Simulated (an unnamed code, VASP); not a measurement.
**One calculation of ScAlN2, two programs**

```
Sc Al N
1.0
     3.77875    0.00000    0.00000
     0.00000    3.77875    0.00000
     0.00000    0.00000    3.04788
Sc Al N
1 1 2
Direct
  0.50000 0.50000 0.50000
  0.00000 0.00000 0.00000
  0.00000 0.50000 0.00000
  0.50000 0.00000 0.00000
```

Change from the starting cell: species swapped into the SrCrO2 type (P4/mmm, No. 123).

Alike in both runs: functional PBE; k mesh 4 × 4 × 4; occupations gaussian, width 0.15 eV; no spin polarisation.

The unnamed code relaxed the structure, and its values are those at the end. VASP's run is a single point on that final structure, the one shown.

|  | VASP | unnamed code |
| --- | --- | --- |
| version | VASP 6.6.1 | unnamed code |
| potentials or method | VASP PAW PBE potentials, release 64 (Sc_sv, Al, N), cutoff 600 eV | scalar-relativistic, plane waves, PAW |
| valence electrons in the cell | 24 | 24 |

```csv
,VASP,unnamed code,unnamed code less VASP
gap on the k mesh at the Fermi level (eV),none,none,-
pressure (GPa),0.2,0.0,-0.18
```

A gap of «none» marks a metal or a gap that the smearing closes.

The k mesh is coarse, so the values compare programs but aren't converged.

How long it took:

|  | unnamed code | VASP |
| --- | --- | --- |
| wall time | 4.6 s | not given |
| run on | 1 thread | 1 core |
| processor | Intel Xeon 6975P-C (Granite Rapids) | Intel Xeon 8259CL |
| launch command | `dft run input.yaml --threads 1 --pin off --max-ram 2560MiB --backend cpu --events-out ev --progress --plain --runs-dir out` | `mpirun -np 1 vasp_std > vasp.out` |

Each run was timed once on a host shared with other jobs, which can slow it. The unnamed code's time covers its whole relaxation, of 7 steps. The unnamed code was a development build. These times show the scale of the cost.
